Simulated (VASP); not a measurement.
# AlN (P6_3mc) in VASP: relaxation of cell and atoms with PBE

Aim: the relaxation of cell and atoms of AlN with PBE.

Everything below comes from runs of VASP 6.6.1. Logs are shortened: lines on timing, memory, paths and dates and some standing lists are left out, and cuts for length are marked.

### Step 1. The cell of the first run

It takes space group P6_3mc (No. 186, hexagonal). Conventional cell: a = 3.122 Å, b = 3.122 Å, c = 5.040 Å, α = 90.00°, β = 90.00°, γ = 120.00°. Al (site symmetry 3m) has 4 N at 1.90 to 1.91 Å within 2.5 Å. N (site symmetry 3m) has 4 Al at 1.90 to 1.91 Å within 2.5 Å.

### Step 2. Relaxation of cell and atoms, PBE

Input file INCAR:

```
SYSTEM = AlN
  ALGO = Normal
  EDIFF = 1E-7
  EDIFFG = -0.002
  ENCUT = 600
  GGA = PE
  GGA_COMPAT = .False.
  IBRION = 2
  ISIF = 3
  ISMEAR = 0
  LASPH = .True.
  LCHARG = .False.
  LREAL = .False.
  LWAVE = .False.
  NELM = 120
  NELMIN = 4
  NSW = 100
  PREC = Accurate
  SIGMA = 0.02
```

Input file KPOINTS:

```
k-points
0
Gamma
  9 9 6
  0 0 0
```

Input file POSCAR:

```
AlN
1.0
    3.1215067000      0.0000000000      0.0000000000
   -1.5607533500      2.7033041000      0.0000000000
    0.0000000000      0.0000000000      5.0397437100
Al N
2 2
Direct
    0.6666666700      0.3333333300      0.5004769300
    0.3333333300      0.6666666700      0.0004769300
    0.6666666700      0.3333333300      0.8795230700
    0.3333333300      0.6666666700      0.3795230700
```

Potentials or basis: VASP PAW PBE potentials, release 64 (Al, N).

The run is started by

```console
cat potpaw_PBE.64/Al/POTCAR potpaw_PBE.64/N/POTCAR > POTCAR
mpirun -np 1 vasp_std > vasp.out
```

OUTCAR:

```text
SYSTEM = AlN
   EDIFF = 1E-7
   EDIFFG = -0.002
   ENCUT = 600
   GGA = PE
   IBRION = 2
   ISIF = 3
   ISMEAR = 0
   LASPH = .True.
   LREAL = .False.
   NELM = 120
   NELMIN = 4
   NSW = 100
   PREC = Accurate

 ion  position               nearest neighbor table
   1  0.667  0.333  0.500-   4 1.90   4 1.90   4 1.90   3 1.91   2 3.10   2 3.10   2 3.10   2 3.10
                             2 3.10   2 3.10
   2  0.333  0.667  0.000-   3 1.90   3 1.90   3 1.90   4 1.91   1 3.10   1 3.10   1 3.10   1 3.10
                             1 3.10   1 3.10
   3  0.667  0.333  0.880-   2 1.90   2 1.90   2 1.90   1 1.91
   4  0.333  0.667  0.380-   1 1.90   1 1.90   1 1.90   2 1.91

  LATTYP: Found a hexagonal cell.
 ALAT       =     3.1215067000
 C/A-ratio  =     1.6145227912

  Lattice vectors:

 A1 = (   3.1215067000,   0.0000000000,   0.0000000000)
 A2 = (  -1.5607533500,   2.7033041000,   0.0000000000)
 A3 = (   0.0000000000,   0.0000000000,   5.0397437100)

Analysis of symmetry for initial positions (statically):
=====================================================================
 Subroutine PRICEL returns:
 Original cell was already a primitive cell.

 Routine SETGRP: Setting up the symmetry group for a
 hexagonal supercell.

 Subroutine GETGRP returns: Found 12 space group operations
 (whereof  6 operations were pure point group operations)
 out of a pool of 24 trial point group operations.

The static configuration has the point symmetry C_3v.
 The point group associated with its full space group is C_6v.

Analysis of symmetry for dynamics (positions and initial velocities):
=====================================================================
 Subroutine PRICEL returns:
 Original cell was already a primitive cell.

 Routine SETGRP: Setting up the symmetry group for a
 hexagonal supercell.

 Subroutine GETGRP returns: Found 12 space group operations
 (whereof  6 operations were pure point group operations)
 out of a pool of 24 trial point group operations.

The dynamic configuration has the point symmetry C_3v.
 The point group associated with its full space group is C_6v.

 Subroutine INISYM returns: Found 12 space group operations
 (whereof  6 operations are pure point group operations),
 and found     1 'primitive' translations

----------------------------------------------------------------------------------------

                                     Primitive cell

  volume of cell :      42.5273

  direct lattice vectors                    reciprocal lattice vectors
     3.121506700  0.000000000  0.000000000     0.320358114  0.184958844  0.000000000
    -1.560753350  2.703304100  0.000000000     0.000000000  0.369917687  0.000000000
     0.000000000  0.000000000  5.039743710     0.000000000  0.000000000  0.198422788

  length of vectors
     3.121506700  3.121506700  5.039743710     0.369917687  0.369917687  0.198422788

  position of ions in fractional coordinates (direct lattice)
     0.666666670  0.333333330  0.500476930
     0.333333330  0.666666670  0.000476930
     0.666666670  0.333333330  0.879523070
     0.333333330  0.666666670  0.379523070

  ion indices of the primitive-cell ions
   primitive index   ion index
                 1           1
                 2           2
                 3           3
                 4           4

----------------------------------------------------------------------------------------

 KPOINTS: k-points

Automatic generation of k-mesh.
 Grid dimensions read from file:
 generate k-points for:    9    9    6

 Generating k-lattice:

  Cartesian coordinates                     Fractional coordinates (reciprocal lattice)
     0.035595346  0.020550983  0.000000000     0.111111111  0.000000000  0.000000000
     0.000000000  0.041101965  0.000000000     0.000000000  0.111111111  0.000000000
     0.000000000  0.000000000  0.033070465     0.000000000  0.000000000  0.166666667

  Length of vectors
     0.041101965  0.041101965  0.033070465

  Shift w.r.t. Gamma in fractional coordinates (k-lattice)
     0.000000000  0.000000000  0.000000000

 Subroutine IBZKPT returns following result:
 ===========================================

 Found     48 irreducible k-points:

 Following reciprocal coordinates:
            Coordinates               Weight
  0.000000  0.000000  0.000000      1.000000
  0.111111  0.000000  0.000000      6.000000
  0.222222  0.000000  0.000000      6.000000
  0.333333  0.000000  0.000000      6.000000
  0.444444  0.000000  0.000000      6.000000
  0.111111  0.111111  0.000000      6.000000
[... 16 lines left out ...]
  0.333333  0.222222  0.166667     24.000000
  0.333333  0.333333  0.166667      4.000000
 [... further k-points ...]
   k-points           NKPTS =     48   k-points in BZ     NKDIM =     48   number of bands    NBANDS=     12
   number of dos      NEDOS =    301   number of ions     NIONS =      4
   total plane-waves  NPLWV =  31360
   dimension x,y,z NGX =    28 NGY =   28 NGZ =   40
   dimension x,y,z NGXF=    56 NGYF=   56 NGZF=   80
   ions per type =               2   2
   NGX,Y,Z   is equivalent  to a cutoff of  14.91, 14.91, 13.19 a.u.
   NGXF,Y,Z  is equivalent  to a cutoff of  29.82, 29.82, 26.39 a.u.
 SYSTEM =  AlN
   PREC   = accura    normal or accurate (medium, high low for compatibility)
   ISTART =      0    job   : 0-new  1-cont  2-samecut
   ICHARG =      2    charge: 1-file 2-atom 10-const
   ISPIN  =      1    spin polarized calculation?
   LNONCOLLINEAR =      F non collinear calculations
   LSORBIT =      F    spin-orbit coupling
   LASPH  =      T    aspherical Exc in radial PAW
   ENCUT  =  600.0 eV  44.10 Ry    6.64 a.u.   6.23  6.23 10.07*2*pi/ulx,y,z
   NELM   =    120;   NELMIN=  4; NELMDL= -5     # of ELM steps
   EDIFF  = 0.1E-06   stopping-criterion for ELM
   LREAL  =      F    real-space projection
   EDIFFG = -.2E-02   stopping-criterion for IOM
   NSW    =    100    number of steps for IOM
   IBRION =      2    ionic relax: 0-MD 1-quasi-New 2-CG
   NFREE  =      1    steps in history (QN), initial steepest desc. (CG)
   ISIF   =      3    stress and relaxation
   ISYM   =      2    0-nonsym 1-usesym 2-fastsym
   POTIM  = 0.5000    time-step for ionic-motion
   TEBEG  =    0.0;   TEEND  =   0.0 temperature during run
   PSTRESS=    0.0 pullay stress
   NELECT =      16.0000    total number of electrons
   NUPDOWN=      -1.0000    fix difference up-down
   EMIN   =  10.00;   EMAX   =-10.00  energy-range for DOS
   EFERMI =   0.00;   METHOD = LEGACY
   ISMEAR =     0;   SIGMA  =   0.02  broadening in eV -4-tet -1-fermi 0-gaus
   EFERMI_NEDOS =   21; number of points for ismear=-14 and -15
   IALGO  =     38    algorithm
   IMIX   =      4    mixing-type and parameters
     AMIX     =   0.40;   BMIX     =  1.00
     AMIX_MAG =   1.60;   BMIX_MAG =  1.00
  volume/ion in A,a.u.               =      10.63        71.75
  Fermi-wavevector in a.u.,A,eV,Ry     =   1.181841  2.233355 19.003903  1.396747
  Thomas-Fermi vector in A             =   2.318106
   LORBIT       =      0    0 simple, 1 ext, 2 COOP (PROOUT), +10 PAW based schemes
   GGA     = PE    functional components
   LHFCALC =     F    Hartree Fock is set to
   AEXX    =    0.0000 exact exchange contribution
   IVDW    =     0    specifies the selected vdW correction
   LEPSILON=     F    determine dielectric tensor
   LRPA    =     F    only Hartree local field effects (RPA)
 conjugate gradient relaxation of ions
 non-spin polarized calculation
 Gauss-broadening in eV      SIGMA  =   0.02
  energy-cutoff  :      600.00
  volume of cell :       42.53
 maximum number of plane-waves:      1442
 NGX is ok and might be reduce to    28

--------------------------------------- Ionic step        1  -------------------------------------------

 number of electron      16.0000000 magnetization

 Free energy of the ion-electron system (eV)
  ---------------------------------------------------
  ext. energy  EPLUGINS =         0.00000000
  ---------------------------------------------------
  free energy    TOTEN  =       -29.78188450 eV

  energy without entropy =      -29.78188450  energy(sigma->0) =      -29.78188450

------------------------ aborting loop because EDIFF is reached ----------------------------------------

  FORCE on cell =-STRESS in cart. coord.  units (eV):
  Direction    XX          YY          ZZ          XY          YZ          ZX
  --------------------------------------------------------------------------------------
  -------------------------------------------------------------------------------------
  Total        0.0912296      0.0912296     -0.2260262      0.0000000      0.0000000      0.0000000
  in kB        3.4369941      3.4369941     -8.5153333      0.0000000      0.0000000      0.0000000
  external PRESSURE =      -0.5471150 kB  Pullay stress =       0.0000000 kB
[... 175 lines left out ...]
  energy  without entropy=      -29.7835547295  energy(sigma->0) =      -29.78355473

--------------------------------------- Ionic step        6  -------------------------------------------

 number of electron      15.9999999 magnetization

 Free energy of the ion-electron system (eV)
  ---------------------------------------------------
  ext. energy  EPLUGINS =         0.00000000
  ---------------------------------------------------
  free energy    TOTEN  =       -29.78356485 eV

  energy without entropy =      -29.78356485  energy(sigma->0) =      -29.78356485

 E-fermi :   6.0837     XC(G=0): -10.8358

 val. band max:        5.9823189694   @ k =   0.0000   0.0000   0.0000
 cond. band min:      10.0438502254   @ k =   0.0000   0.0000   0.0000
 fundamental gap:      4.0615312560
 Fermi energy:         6.0837259717

 k-point     1 :       0.0000    0.0000    0.0000
  band No.  band energies     occupation
      1      -9.0968      2.00000
      2      -7.0087      2.00000
      3       0.0678      2.00000
      4       5.1379      2.00000
      5       5.1379      2.00000
      6       5.7806      2.00000
      7       5.7806      2.00000
      8       5.9823      2.00000
      9      10.0439      0.00000
     10      12.5102      0.00000
     11      16.4544      0.00000
     12      17.0258      0.00000
[... 331 lines left out ...]
 k-point    24 :       0.3333    0.3333    0.1667
  band No.  band energies     occupation
      1      -6.6485      2.00000
      2      -6.6485      2.00000
      3       1.3616      2.00000
      4       1.8478      2.00000
      5       1.8478      2.00000
      6       3.3360      2.00000
      7       4.1296      2.00000
      8       4.1296      2.00000
      9      11.4202      0.00000
     10      14.2137      0.00000
     11      14.9939      0.00000
     12      14.9939      0.00000

 [... further k-points ...]

------------------------ aborting loop because EDIFF is reached ----------------------------------------

  FORCE on cell =-STRESS in cart. coord.  units (eV):
  Direction    XX          YY          ZZ          XY          YZ          ZX
  --------------------------------------------------------------------------------------
  -------------------------------------------------------------------------------------
  Total        0.0003450      0.0003450     -0.0016125      0.0000000      0.0000000      0.0000000
  in kB        0.0130079      0.0130079     -0.0607959      0.0000000      0.0000000      0.0000000
  external PRESSURE =      -0.0115934 kB  Pullay stress =       0.0000000 kB
[... 19 lines left out ...]
  FREE ENERGIE OF THE ION-ELECTRON SYSTEM (eV)
  ---------------------------------------------------
  free  energy   TOTEN  =       -29.7835648519 eV

  energy  without entropy=      -29.7835648519  energy(sigma->0) =      -29.78356485

 reached required accuracy - stopping structural energy minimisation
```

It took 64 s on 1 thread of Intel Xeon 8481C, shared host; peak memory 0.19 GiB.

What came out:

```yaml
Free_energy: -29.7836 eV
Relaxed_volume: 10.62 Å³/atom
Relaxed_cell: a = 3.128 Å, b = 3.128 Å, c = 5.015 Å, α = 90.00°, β = 90.00°, γ = 120.00°
Space_group_after_relaxing_to_0.1_Å: P6_3mc (No. 186)
Energy_gained_by_relaxing: 0.4 meV/atom
Ionic_steps: 6
Pressure_after_relaxing: 0.0 GPa
Band_gap_on_the_k_mesh: 4.06 eV
```

The path:
| step | energy change (eV) | largest force (eV/Å) | pressure (GPa) | volume (Å³) |
| --- | --- | --- | --- | --- |
| 1 | 0.0000 | 0.0761 | -0.05 | 42.53 |
| 2 | -0.0014 | 0.0276 | -0.01 | 42.50 |
| 3 | -0.0017 | 0.0083 | 0.03 | 42.49 |
| 4 | -0.0017 | 0.0068 | 0.03 | 42.49 |
| 5 | -0.0017 | 0.0091 | -0.04 | 42.50 |
| 6 | -0.0017 | 0.0006 | 0.00 | 42.50 |

Final structure:
```xyz
4
Lattice="3.1280 0.0000 0.0000 -1.5640 2.7089 0.0000 0.0000 0.0000 5.0152" Properties=species:S:1:pos:R:3 pbc="T T T"
Al    1.5640    0.9030    2.5038
Al    0.0000    1.8059    5.0115
N     1.5640    0.9030    4.4171
N     0.0000    1.8059    1.9095
```

Levels at points of the mesh, in eV from the valence-band top:
```csv
k point,band 6,band 7,band 8,band 9,band 10,band 11
"(0.00, 0.00, 0.00)",-0.20,-0.20,0.00,4.06,6.53,10.47
"(0.00, 0.00, 0.50)",-0.53,-0.53,-0.53,6.33,6.33,10.18
```

A k mesh can miss the band edges.
